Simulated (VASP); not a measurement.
Set up this calculation in VASP 6.6.1, as the native input.

| Item | Value |
| --- | --- |
| Task | relaxation of the atoms |
| Functional | PBE |
| Potentials or basis | VASP PAW PBE potentials, release 64 (Si) |
| Cutoff | 520 eV |
| k mesh | 2 × 2 × 2 |
| Occupations | fermi-dirac, width 0.02 eV |
| Spin | no spin polarisation |
| Dipole correction | no |
| Further INCAR settings | LREAL = Auto; ALGO = Normal; EDIFF = 1e-06; IBRION = 2; EDIFFG = -0.03; NSW = 80 |

The structure of Si (a cell with a defect) lies in POSCAR:

```
Si
1.0
    0.0000000000      5.4300000000      5.4300000000
    5.4300000000      0.0000000000      5.4300000000
    5.4300000000      5.4300000000      0.0000000000
Si
17
Direct
    0.0000000000      0.0000000000      0.0000000000
    0.1250000000      0.1250000000      0.1250000000
    0.0000000000      0.0000000000      0.5000000000
    0.1250000000      0.1250000000      0.6250000000
    0.0000000000      0.5000000000      0.0000000000
    0.1250000000      0.6250000000      0.1250000000
    0.0000000000      0.5000000000      0.5000000000
    0.1250000000      0.6250000000      0.6250000000
    0.5000000000      0.0000000000      0.0000000000
    0.6250000000      0.1250000000      0.1250000000
    0.5000000000      0.0000000000      0.5000000000
    0.6250000000      0.1250000000      0.6250000000
    0.5000000000      0.5000000000      0.0000000000
    0.6250000000      0.6250000000      0.1250000000
    0.5000000000      0.5000000000      0.5000000000
    0.6250000000      0.6250000000      0.6250000000
    0.8756242000      0.8762505000      0.8725662000
```

These files were run (other wordings do the same):

INCAR

```
SYSTEM = Si
ALGO = Normal
EDIFF = 1E-6
EDIFFG = -0.03
ENCUT = 520
GGA = PE
IBRION = 2
ISIF = 2
ISMEAR = -1
LASPH = .TRUE.
LCHARG = .FALSE.
LREAL = Auto
LWAVE = .FALSE.
NELM = 60
NSW = 80
PREC = Accurate
SIGMA = 0.02
```

KPOINTS

```
k-points
0
G
  2 2 2
  0 0 0
```

Potentials or basis: VASP PAW PBE potentials, release 64 (Si).

The run is started by

```sh
$ cat potpaw_PBE.64/Si/POTCAR > POTCAR
$ mpirun -np 1 vasp_std > vasp.out
```

Results of the run:

```yaml
Energy_gained_by_relaxing: 7.1 meV/atom
Ionic_steps: 6
Pressure_after_relaxing: 5.3 GPa
Largest_force_after_relaxing: 0.013 eV/Å
Band_gap_on_the_k_mesh: zero (bands 34 and 35 overlap by 0.25 eV)
```

Caveat: the k points lie up to 0.50 Å⁻¹ apart.

Run time: 8.7 min on 1 thread of Intel(R) Xeon(R) Platinum 8259CL CPU @ 2.50GHz (Skylake/Cascade Lake) (shared host), peak memory 0.54 GiB.
